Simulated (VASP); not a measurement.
Bi2Te3: single point with LDA

Bi2Te3:

```
Bi Te
1.0
     2.19300    1.26613   10.16567
    -2.19300    1.26613   10.16567
     0.00000   -2.53226   10.16567
Bi Te
2 3
Direct
  0.40000 0.40000 0.40000
  0.60000 0.60000 0.60000
  0.00000 0.00000 0.00000
  0.20950 0.20950 0.20950
  0.79050 0.79050 0.79050
```

```
Program                : VASP 6.6.1
Task                   : single point
Functional             : LDA
Potentials or basis    : VASP PAW LDA potentials, release 64 (Bi_d, Te)
Cutoff                 : 500 eV
k mesh                 : 4 × 4 × 4
Occupations            : gaussian, width 0.01 eV
Spin                   : no spin polarisation
Dipole correction      : no
Further INCAR settings : ALGO = Normal; EDIFF = 1e-06; NBANDS = 32
```

```yaml
Pressure: -1.7 GPa
Largest_force: 0.175 eV/Å
Band_gap_on_the_k_mesh: 0.20 eV
```

Forces in eV/Å, atoms in the order of the input:
```
Bi   0.000  0.000  0.034
Bi   0.000  0.000 -0.034
Te   0.000  0.000  0.000
Te   0.000  0.000  0.175
Te   0.000  0.000 -0.175
```

Stress tensor (GPa, compression positive):
```
-1.51  0.00  0.00
 0.00 -1.51  0.00
 0.00  0.00 -2.08
```

Levels at points of the mesh, in eV from the valence-band top:
```tsv
k point	band 22	band 23	band 24	band 25	band 26	band 27
(0.00, 0.00, 0.00)	-0.84	-0.84	0.00	0.20	0.61	0.61
(0.50, 0.00, 0.00)	-2.42	-0.89	-0.50	0.50	1.02	2.71
(0.50, 0.50, 0.00)	-1.84	-1.53	-0.95	0.80	1.47	2.02
(0.50, 0.50, 0.50)	-1.14	-1.14	-0.47	0.79	1.10	1.10
```

Wall time 5.6 min on 1 thread of Intel(R) Xeon(R) Processor (Emerald Rapids), on a shared host, peak memory 0.65 GiB.

Caveat: spin-orbit coupling is left out, which moves the levels of the heavy elements. A k mesh can miss the band edges.
